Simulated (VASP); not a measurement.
# Mo2SeS3 (an interface model) in VASP: single point with PBEsol+D4

Aim: the single point of Mo2SeS3 (an interface model) with PBEsol+D4.

All numbers are computed with VASP 6.6.1; they aren't measurements. Logs are shortened: lines on timing, memory, paths and dates and some standing lists are left out, and cuts for length are marked.

### 1 The cell of the first run

The cell holds layers of an interface, 6 atoms: a = 3.125 Å, b = 3.125 Å, c = 24.520 Å, α = 90.00°, β = 90.00°, γ = 120.00°.

### 2 Single point, PBEsol+D4

INCAR

```
  ALGO = Normal
  DIPOL = 0.5 0.5 0.499
  EDIFF = 1E-6
  ENCUT = 400
  GGA = PS
  GGA_COMPAT = False
  IDIPOL = 3
  ISIF = 2
  ISMEAR = 0
  IVDW = 13
  LASPH = True
  LCHARG = False
  LDIPOL = True
  LREAL = False
  LWAVE = False
  NBANDS = 35
  NELM = 120
  NELMDL = -8
  PREC = Accurate
  SIGMA = 0.04
```

KPOINTS

```
k-points
0
Gamma
  12 12 1
```

POSCAR

```
Mo2SeS3
1.0
    3.1251710999      0.0000000000      0.0000000000
   -1.5625855500      2.7064775637      0.0000000000
    0.0000000000      0.0000000000     24.5200000000
S Mo Se
3 2 1
Direct
    0.6666666667      0.3333333333      0.3124344864
    0.6666666667      0.3333333333      0.4397625735
    0.3333333333      0.6666666667      0.5557675246
    0.3333333333      0.6666666667      0.3760811047
    0.6666666667      0.3333333333      0.6189527310
    0.3333333333      0.6666666667      0.6892528033
```

Potentials or basis: VASP PAW PBE potentials, release 64 (S, Mo_sv, Se).

The run is started by

```bash
> cat potpaw_PBE.64/S/POTCAR potpaw_PBE.64/Mo_sv/POTCAR potpaw_PBE.64/Se/POTCAR > POTCAR
> mpirun -np 1 vasp_std > vasp.out
```

OUTCAR:

```text
EDIFF = 1E-6
   ENCUT = 400
   GGA = PS
   ISIF = 2
   ISMEAR = 0
   IVDW = 13
   LASPH = True
   LREAL = False
   NELM = 120
   NELMDL = -8
   PREC = Accurate

 ion  position               nearest neighbor table
   1  0.667  0.333  0.312-   4 2.39   4 2.39   4 2.39
   2  0.667  0.333  0.440-   4 2.39   4 2.39   4 2.39
   3  0.333  0.667  0.556-   5 2.38   5 2.38   5 2.38
   4  0.333  0.667  0.376-   1 2.39   1 2.39   1 2.39   2 2.39   2 2.39   2 2.39
   5  0.667  0.333  0.619-   3 2.38   3 2.38   3 2.38   6 2.50   6 2.50   6 2.50
   6  0.333  0.667  0.689-   5 2.50   5 2.50   5 2.50

  LATTYP: Found a hexagonal cell.
 ALAT       =     3.1251710999
 C/A-ratio  =     7.8459704177

  Lattice vectors:

 A1 = (   3.1251710999,   0.0000000000,   0.0000000000)
 A2 = (  -1.5625855500,   2.7064775637,   0.0000000000)
 A3 = (   0.0000000000,   0.0000000000,  24.5200000000)

Analysis of symmetry for initial positions (statically):
=====================================================================
 Subroutine PRICEL returns:
 Original cell was already a primitive cell.

 Routine SETGRP: Setting up the symmetry group for a
 hexagonal supercell.

 Subroutine GETGRP returns: Found  6 space group operations
 (whereof  6 operations were pure point group operations)
 out of a pool of 24 trial point group operations.

The static configuration has the point symmetry C_3v.

Analysis of symmetry for dynamics (positions and initial velocities):
=====================================================================
 Subroutine PRICEL returns:
 Original cell was already a primitive cell.

 Routine SETGRP: Setting up the symmetry group for a
 hexagonal supercell.

 Subroutine GETGRP returns: Found  6 space group operations
 (whereof  6 operations were pure point group operations)
 out of a pool of 24 trial point group operations.

The dynamic configuration has the point symmetry C_3v.

 Subroutine INISYM returns: Found  6 space group operations
 (whereof  6 operations are pure point group operations),
 and found     1 'primitive' translations

----------------------------------------------------------------------------------------

                                     Primitive cell

  volume of cell :     207.3952

  direct lattice vectors                    reciprocal lattice vectors
     3.125171100  0.000000000  0.000000000     0.319982480  0.184741971  0.000000000
    -1.562585550  2.706477564  0.000000000     0.000000000  0.369483942  0.000000000
     0.000000000  0.000000000 24.520000000     0.000000000  0.000000000  0.040783034

  length of vectors
     3.125171100  3.125171100 24.520000000     0.369483942  0.369483942  0.040783034

  position of ions in fractional coordinates (direct lattice)
     0.666666667  0.333333333  0.312434486
     0.666666667  0.333333333  0.439762573
     0.333333333  0.666666667  0.555767525
     0.333333333  0.666666667  0.376081105
     0.666666667  0.333333333  0.618952731
     0.333333333  0.666666667  0.689252803

  ion indices of the primitive-cell ions
   primitive index   ion index
                 1           1
                 2           2
                 3           3
                 4           4
                 5           5
                 6           6

----------------------------------------------------------------------------------------

 KPOINTS: k-points

Automatic generation of k-mesh.
 Grid dimensions read from file:
 generate k-points for:   12   12    1

 Generating k-lattice:

  Cartesian coordinates                     Fractional coordinates (reciprocal lattice)
     0.026665207  0.015395164  0.000000000     0.083333333  0.000000000  0.000000000
     0.000000000  0.030790329  0.000000000     0.000000000  0.083333333  0.000000000
     0.000000000  0.000000000  0.040783034     0.000000000  0.000000000  1.000000000

  Length of vectors
     0.030790329  0.030790329  0.040783034

  Shift w.r.t. Gamma in fractional coordinates (k-lattice)
     0.000000000  0.000000000  0.000000000

 Subroutine IBZKPT returns following result:
 ===========================================

 Found     19 irreducible k-points:

 Following reciprocal coordinates:
            Coordinates               Weight
  0.000000  0.000000  0.000000      1.000000
  0.083333  0.000000  0.000000      6.000000
  0.166667  0.000000  0.000000      6.000000
  0.250000  0.000000  0.000000      6.000000
  0.333333 -0.000000  0.000000      6.000000
  0.416667 -0.000000  0.000000      6.000000
[... 11 lines left out ...]
  0.333333  0.250000  0.000000     12.000000
  0.333333  0.333333  0.000000      2.000000
   k-points           NKPTS =     19   k-points in BZ     NKDIM =     19   number of bands    NBANDS=     35
   number of dos      NEDOS =    301   number of ions     NIONS =      6
   total plane-waves  NPLWV =  64000
   dimension x,y,z NGX =    20 NGY =   20 NGZ =  160
   dimension x,y,z NGXF=    40 NGYF=   40 NGZF=  320
   ions per type =               3   2   1
   NGX,Y,Z   is equivalent  to a cutoff of  10.64, 10.64, 10.85 a.u.
   NGXF,Y,Z  is equivalent  to a cutoff of  21.28, 21.28, 21.70 a.u.
 SYSTEM =  unknown system
   PREC   = accura    normal or accurate (medium, high low for compatibility)
   ISTART =      0    job   : 0-new  1-cont  2-samecut
   ICHARG =      2    charge: 1-file 2-atom 10-const
   ISPIN  =      1    spin polarized calculation?
   LNONCOLLINEAR =      F non collinear calculations
   LSORBIT =      F    spin-orbit coupling
   LASPH  =      T    aspherical Exc in radial PAW
   ENCUT  =  400.0 eV  29.40 Ry    5.42 a.u.   5.10  5.10 39.99*2*pi/ulx,y,z
   NELM   =    120;   NELMIN=  2; NELMDL= -8     # of ELM steps
   EDIFF  = 0.1E-05   stopping-criterion for ELM
   LREAL  =      F    real-space projection
   EDIFFG = 0.1E-04   stopping-criterion for IOM
   NSW    =      0    number of steps for IOM
   IBRION =     -1    ionic relax: 0-MD 1-quasi-New 2-CG
   NFREE  =      0    steps in history (QN), initial steepest desc. (CG)
   ISIF   =      2    stress and relaxation
   ISYM   =      2    0-nonsym 1-usesym 2-fastsym
   POTIM  = 0.5000    time-step for ionic-motion
   TEBEG  =    0.0;   TEEND  =   0.0 temperature during run
   PSTRESS=    0.0 pullay stress
   NELECT =      52.0000    total number of electrons
   NUPDOWN=      -1.0000    fix difference up-down
   EMIN   =  10.00;   EMAX   =-10.00  energy-range for DOS
   EFERMI =   0.00;   METHOD = LEGACY
   ISMEAR =     0;   SIGMA  =   0.04  broadening in eV -4-tet -1-fermi 0-gaus
   EFERMI_NEDOS =   21; number of points for ismear=-14 and -15
   IALGO  =     38    algorithm
   IMIX   =      4    mixing-type and parameters
     AMIX     =   0.40;   BMIX     =  1.00
     AMIX_MAG =   1.60;   BMIX_MAG =  1.00
  volume/ion in A,a.u.               =      34.57       233.26
  Fermi-wavevector in a.u.,A,eV,Ry     =   1.032309  1.950781 14.499210  1.065662
  Thomas-Fermi vector in A             =   2.166500
   LORBIT       =      0    0 simple, 1 ext, 2 COOP (PROOUT), +10 PAW based schemes
   GGA     = PS    functional components
   LHFCALC =     F    Hartree Fock is set to
   AEXX    =    0.0000 exact exchange contribution
   IVDW    =    13    specifies the selected vdW correction
   LEPSILON=     F    determine dielectric tensor
   LRPA    =     F    only Hartree local field effects (RPA)
 non-spin polarized calculation
 Gauss-broadening in eV      SIGMA  =   0.04
  energy-cutoff  :      400.00
  volume of cell :      207.40
 maximum number of plane-waves:      3795
   NGX = 11   NGY = 11   NGZ = 79

 dipolmoment           0.000000      0.000000      0.000031 electrons x Angstroem

 number of electron      52.0000010 magnetization

 dipolmoment           0.000000      0.000000     -0.033780 electrons x Angstroem

 Free energy of the ion-electron system (eV)
  ---------------------------------------------------
  ext. energy  EPLUGINS =         0.00000000
  ---------------------------------------------------
  free energy    TOTEN  =       -45.85330714 eV

  energy without entropy =      -45.85330714  energy(sigma->0) =      -45.85330714

 E-fermi :   1.6819     XC(G=0):  -6.0651

 val. band max:        1.4308464478   @ k =   0.0000   0.0000   0.0000
 cond. band min:       2.4005571754   @ k =   0.1667   0.1667   0.0000
 fundamental gap:      0.9697107276
 Fermi energy:         1.6818568940

 k-point     1 :       0.0000    0.0000    0.0000
  band No.  band energies     occupation
      1     -59.7993      2.00000
      2     -59.7270      2.00000
      3     -34.0264      2.00000
      4     -34.0024      2.00000
      5     -33.7432      2.00000
      6     -33.7432      2.00000
[... 27 lines left out ...]
     34       4.4030      0.00000
     35       5.6653      0.00000

 k-point     2 :       0.0833    0.0000    0.0000
  band No.  band energies     occupation
      1     -59.7960      2.00000
      2     -59.7238      2.00000
      3     -34.0202      2.00000
      4     -33.9960      2.00000
      5     -33.7744      2.00000
      6     -33.7501      2.00000
[... 27 lines left out ...]
     34       4.3500      0.00000
     35       5.8400      0.00000

 k-point     3 :       0.1667    0.0000    0.0000
  band No.  band energies     occupation
      1     -59.7872      2.00000
      2     -59.7149      2.00000
      3     -34.0031      2.00000
      4     -33.9786      2.00000
      5     -33.8597      2.00000
      6     -33.7752      2.00000
[... 27 lines left out ...]
     34       4.6334      0.00000
     35       6.2720      0.00000
[... 533 lines left out ...]
 k-point    18 :       0.3333    0.2500    0.0000
  band No.  band energies     occupation
      1     -59.7462      2.00000
      2     -59.6740      2.00000
      3     -34.1203      2.00000
      4     -34.0332      2.00000
      5     -33.9808      2.00000
      6     -33.9242      2.00000
[... 27 lines left out ...]
     34       5.9938      0.00000
     35       7.6962      0.00000

 k-point    19 :       0.3333    0.3333    0.0000
  band No.  band energies     occupation
      1     -59.7446      2.00000
      2     -59.6723      2.00000
      3     -34.0861      2.00000
      4     -34.0343      2.00000
      5     -33.9981      2.00000
      6     -33.9499      2.00000
[... 27 lines left out ...]
     34       6.0467      0.00000
     35       7.6831      0.00000

------------------------ aborting loop because EDIFF is reached ----------------------------------------

 vacuum level on the upper side and lower side of the slab       (xc-potential included)        -0.441         0.224

  DFT-D4 for vdW energy calculation

  Edisp (eV):   -1.33352

  FORCE on cell =-STRESS in cart. coord.  units (eV):
  Direction    XX          YY          ZZ          XY          YZ          ZX
  --------------------------------------------------------------------------------------
  -------------------------------------------------------------------------------------
  Total       1.54828     1.54828    -0.13237    -0.00000     0.00000     0.00000
  in kB      11.96079    11.96079    -1.02255    -0.00000     0.00000     0.00000
  external pressure =        7.63 kB  Pullay stress =        0.00 kB

 VOLUME and BASIS-vectors are now :
 -----------------------------------------------------------------------------
  energy-cutoff  :      400.00
  volume of cell :      207.40
      direct lattice vectors                 reciprocal lattice vectors
     3.125171100  0.000000000  0.000000000     0.319982480  0.184741971  0.000000000
    -1.562585550  2.706477564  0.000000000     0.000000000  0.369483942  0.000000000
     0.000000000  0.000000000 24.520000000     0.000000000  0.000000000  0.040783034

 POSITION                                       TOTAL-FORCE (eV/Angst)
 -----------------------------------------------------------------------------------
      1.56259      0.90216      7.66089         0.000000      0.000000      0.000161
      1.56259      0.90216     10.78298         0.000000     -0.000000     -0.002080
     -0.00000      1.80432     13.62742         0.000000     -0.000000     -0.001321
     -0.00000      1.80432      9.22151        -0.000000      0.000000     -0.001189
      1.56259      0.90216     15.17672        -0.000000     -0.000000     -0.046835
     -0.00000      1.80432     16.90048         0.000000     -0.000000      0.051263
 -----------------------------------------------------------------------------------
    total drift:                                0.000000      0.000000      0.000396

  FREE ENERGIE OF THE ION-ELECTRON SYSTEM (eV)
  ---------------------------------------------------
  free  energy   TOTEN  =       -47.1868241714 eV

  energy  without entropy=      -47.1868241714  energy(sigma->0) =      -47.18682417

 vacuum level on the upper side and lower side of the slab         6.067         6.722
```

Run time: 3 min. Hardware: 1 thread of Intel Xeon 8481C, shared host; peak memory 0.29 GiB.

What came out:

```
Free energy                : -47.1868 eV
Largest force              : 0.051 eV/Å
Band gap on the k mesh     : 0.97 eV (least direct gap 1.83 eV)
Dispersion energy per atom : -0.222 eV
```

Forces in eV/Å, atoms in the order of the input:
```
S    0.000  0.000  0.000
S    0.000  0.000 -0.002
S    0.000  0.000 -0.001
Mo   0.000  0.000 -0.001
Mo   0.000  0.000 -0.047
Se   0.000  0.000  0.051
```

Caveat: the PAW data sets were made with another functional, which shifts forces and pressure a little.
